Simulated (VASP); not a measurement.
# MgGaF5: single point with r2SCAN+rVV10

MgGaF5:

```
CELL_PARAMETERS angstrom
3.32981 0.00000 0.00000
0.00000 3.32981 0.00000
0.00000 0.00000 5.92025
ATOMIC_POSITIONS crystal
Mg 0.50000 0.50000 0.00000
Ga 0.00000 0.00000 0.50000
F 0.00000 0.50000 0.30623
F 0.00000 0.50000 0.69377
F 0.50000 0.00000 0.30623
F 0.50000 0.00000 0.69377
F 0.00000 0.00000 0.00000
```

- Program: VASP 6.6.1
- Task: single point
- Functional: r2SCAN
- Dispersion: rVV10
- Potentials or basis: VASP PAW PBE potentials, release 64 (Mg, Ga_d, F)
- Cutoff: 520 eV
- k mesh: 8 × 8 × 6
- Occupations: fermi-dirac, width 0.03 eV
- Spin: no spin polarisation

```
Pressure               : 0.2 GPa
Largest force          : 0.085 eV/Å
Band gap on the k mesh : 4.45 eV (least direct gap 4.68 eV)
```

Forces on the atoms (eV/Å):
```
Mg   0.000  0.000  0.000
Ga   0.000  0.000  0.000
F    0.000  0.000 -0.085
F    0.000  0.000  0.085
F    0.000  0.000 -0.085
F    0.000  0.000  0.085
F    0.000  0.000  0.000
```

Stress tensor (GPa, compression positive):
```
0.34 0.00 0.00
0.00 0.34 0.00
0.00 0.00 0.05
```

Levels at points of the mesh, in eV from the valence-band top:
| k point | band 22 | band 23 | band 24 | band 25 | band 26 | band 27 | band 28 | band 29 |
| --- | --- | --- | --- | --- | --- | --- | --- | --- |
| (0.00, 0.00, 0.00) | -1.20 | -0.80 | -0.80 | -0.23 | 4.45 | 7.72 | 11.23 | 12.86 |
| (0.50, 0.00, 0.00) | -1.67 | -1.51 | -1.33 | 0.00 | 7.34 | 9.76 | 11.13 | 11.71 |
| (0.50, 0.50, 0.00) | -0.90 | -0.50 | -0.44 | -0.20 | 7.79 | 9.15 | 12.23 | 12.23 |
| (0.00, 0.00, 0.50) | -1.24 | -0.96 | -0.73 | -0.73 | 5.62 | 7.16 | 11.04 | 11.33 |
| (0.50, 0.00, 0.50) | -2.05 | -1.09 | -0.52 | -0.26 | 7.45 | 10.09 | 11.23 | 11.24 |
| (0.50, 0.50, 0.50) | -0.48 | -0.48 | -0.43 | -0.21 | 7.92 | 9.56 | 12.85 | 12.85 |

It took 5.1 min on 1 thread of Intel(R) Xeon(R) Platinum 8488C (Sapphire Rapids) (shared host), peak memory 0.42 GiB.

Caveat: the PAW data sets were made with another functional, which shifts forces and pressure a little. A k mesh can miss the band edges.
